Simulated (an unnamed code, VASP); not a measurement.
ZnCd5Te6: VASP beside the unnamed code

```
CELL_PARAMETERS angstrom
4.62222 0.00000 0.00000
0.00000 4.62222 0.00000
0.00000 0.00000 19.69005
ATOMIC_POSITIONS crystal
Zn 0.50000 0.50000 0.00000
Cd 0.00000 0.00000 0.84125
Cd 0.00000 0.00000 0.15875
Cd 0.50000 0.50000 0.32938
Cd 0.00000 0.00000 0.50000
Cd 0.50000 0.50000 0.67062
Te 0.50000 0.00000 0.07305
Te 0.00000 0.50000 0.24405
Te 0.50000 0.00000 0.41469
Te 0.00000 0.50000 0.58531
Te 0.50000 0.00000 0.75595
Te 0.00000 0.50000 0.92695
```

Alike in both runs: functional PBE; k mesh 6 × 6 × 2; occupations gaussian, width 0.02 eV; no spin polarisation.

The unnamed code relaxed the structure, and its values are those at the end. VASP's run is a single point on that final structure, the one shown.

|  | VASP | unnamed code |
| --- | --- | --- |
| version | VASP 6.6.1 | unnamed code |
| potentials or method | VASP PAW PBE potentials, release 64 (Zn, Cd, Te), cutoff 520 eV | scalar-relativistic, plane waves, PAW |
| valence electrons in the cell | 108 | 208 |

|  | VASP | unnamed code | unnamed code less VASP |
| --- | --- | --- | --- |
| gap on the k mesh at the Fermi level (eV) | 0.61 | 0.62 | +0.002 |
| least direct gap on the mesh (eV) | 0.61 | 0.62 | +0.002 |
| pressure (GPa) | 0.1 | 0.0 | -0.10 |

VASP's potentials hold 108 valence electrons a cell and the unnamed code's 208, so a difference there can come from the potentials and not from the codes.

Spin-orbit coupling is off throughout.

Cost of the runs:

|  | VASP | unnamed code |
| --- | --- | --- |
| wall time | not given | 196 s |
| run on | 1 core | 1 thread |
| processor | Intel Xeon 6975P-C (Granite Rapids) | Intel Xeon 6975P-C (Granite Rapids) |
| launch command | `mpirun -np 1 vasp_std > vasp.out` | `dft run input.yaml --threads 1 --pin off --max-ram 2560MiB --backend cpu --events-out ev --progress --plain --runs-dir out` |

Each time is that of a single run on a host shared with other jobs, which can slow it. The unnamed code's time covers its whole relaxation, of 4 steps. The unnamed code was a development build. These times show the scale of the cost.
